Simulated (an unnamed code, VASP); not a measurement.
# Bi: VASP beside the unnamed code

INCAR

```
ALGO = Fast ; EDIFF = 1E-6
ENCUT = 520 ; GGA = PS
ISIF = 2 ; ISMEAR = 0
IVDW = 12 ; LASPH = T
LCHARG = F ; LREAL = F
LWAVE = F ; NBANDS = 14
NELM = 60 ; PREC = Accurate
SIGMA = 0.15
```

Contents of KPOINTS:

```
k-points
0
Gamma
  16 16 16
```

Contents of POSCAR:

```
Bi
1.0
   -1.5679527959      2.1451133342      2.0585392535
    1.5679527959     -2.1451133342      2.0585392535
    1.5679527959      2.1451133342     -2.0585392535
Bi
1
Direct
    0.0000000000      0.0000000000      0.0000000000
```

Input for the unnamed code:

```yaml
crystal:
  lattice:
    - [-1.5679527959, 2.1451133342, 2.0585392535]
    - [1.5679527959, -2.1451133342, 2.0585392535]
    - [1.5679527959, 2.1451133342, -2.0585392535]
  atoms:
    - { symbol: Bi, position: [0.0, 0.0, 0.0] }
basis:
  ecutwfc: 420
kpoints:
  mp_grid: { grid: [16, 16, 16] }
hamiltonian:
  xc: pbesol
  pseudopotentials: { kind: paw }
  dispersion: d3bj
scf:
  occupations: { method: gaussian, width: 0.15 }
output:
  forces: true
  stress: true
  eigenvalues: true
```

Change from the starting cell: strain +e along x and -e along y -0.1500, strain +e along z and -e/2 along x and y +0.0700.

Alike in both runs: task single point; functional PBEsol; dispersion D3(BJ); k mesh 16 × 16 × 16; occupations gaussian, width 0.15 eV; no spin polarisation.

|  | VASP | unnamed code |
| --- | --- | --- |
| version | VASP 6.6.1 | unnamed code |
| potentials or method | VASP PAW PBE potentials, release 64 (Bi_d) | scalar-relativistic, plane waves, PAW |
| plane-wave cutoff (eV) | 520 | 420 |
| valence electrons in the cell | 15 | 15 |

```tsv
	VASP	unnamed code	unnamed code less VASP
gap on the k mesh at the Fermi level (eV)	none	none	-
pressure (GPa)	5.0	5.0	+0.02
traceless stress, the component that is largest in VASP (GPa)	5.94	5.94	0.000
```

VASP's potentials were made for PBE, not for PBEsol. A gap of «none» marks a metal or a gap that the smearing closes.

Spin-orbit coupling is off throughout.

How long it took:

- unnamed code: 18 s of wall time on 1 thread of an Arm Neoverse N1, started by `dft run input.yaml --threads 1 --pin off --max-ram 2048MiB --backend cpu --events-out ev --progress --plain --runs-dir out`.

Each run was timed once on a host shared with other jobs, which can slow it. A run may also have computed things that aren't shown. The unnamed code was a development build.
